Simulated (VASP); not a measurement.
A run of VASP 6.6.1:

The input POSCAR:

```
SiSO
1.0
    2.9344766426      0.0000000000      0.0000000000
   -1.4672383213      2.5413313193      0.0000000000
    0.0000000000      0.0000000000     28.7492293624
Si O S
1 1 1
Direct
    0.3333333333      0.6666666667      0.3184609472
    0.6666666667      0.3333333333      0.3537518341
    0.6666666667      0.3333333333      0.2669428274
```

The input INCAR.step1:

```
PREC = Accurate
ENCUT = 520
ISMEAR = -1
SIGMA = 0.02
LREAL = False
LASPH = True
NELM = 60
LDIPOL = True
IDIPOL = 3
DIPOL = 0.5 0.5 0.313
NBANDS = 15
GGA = PE
ALGO = Normal
EDIFF = 1E-4
LWAVE = True
LCHARG = False
```

File INCAR.step2:

```
PREC = Accurate
ENCUT = 520
EDIFF = 1E-6
ISMEAR = -1
SIGMA = 0.02
LREAL = False
LASPH = True
NELM = 60
ALGO = Normal
ISIF = 2
LWAVE = False
LCHARG = False
LDIPOL = True
IDIPOL = 3
DIPOL = 0.5 0.5 0.313
METAGGA = R2SCAN
LMIXTAU = True
NBANDS = 15
ISTART = 1
```

KPOINTS

```
regular mesh
0
Gamma
  12 12 1
```

Potentials or basis: VASP PAW PBE potentials, release 64 (Si, O, S).

Run with:

```bash
$ cat potpaw_PBE.64/Si/POTCAR potpaw_PBE.64/O/POTCAR potpaw_PBE.64/S/POTCAR > POTCAR
$ cp INCAR.step1 INCAR
$ mpirun -np 1 vasp_std > vasp.out
$ cp INCAR.step2 INCAR
$ mpirun -np 1 vasp_std > vasp.out
```

Hardware: 1 thread of Intel(R) Xeon(R) Platinum 8488C (Sapphire Rapids), on a shared host.

Problem. Estimate the wall time of this run.

Solution. It took 3.6 min on 1 thread of Intel(R) Xeon(R) Platinum 8488C (Sapphire Rapids), with other jobs on the host, peak memory 0.42 GiB. Counts: k points 19.
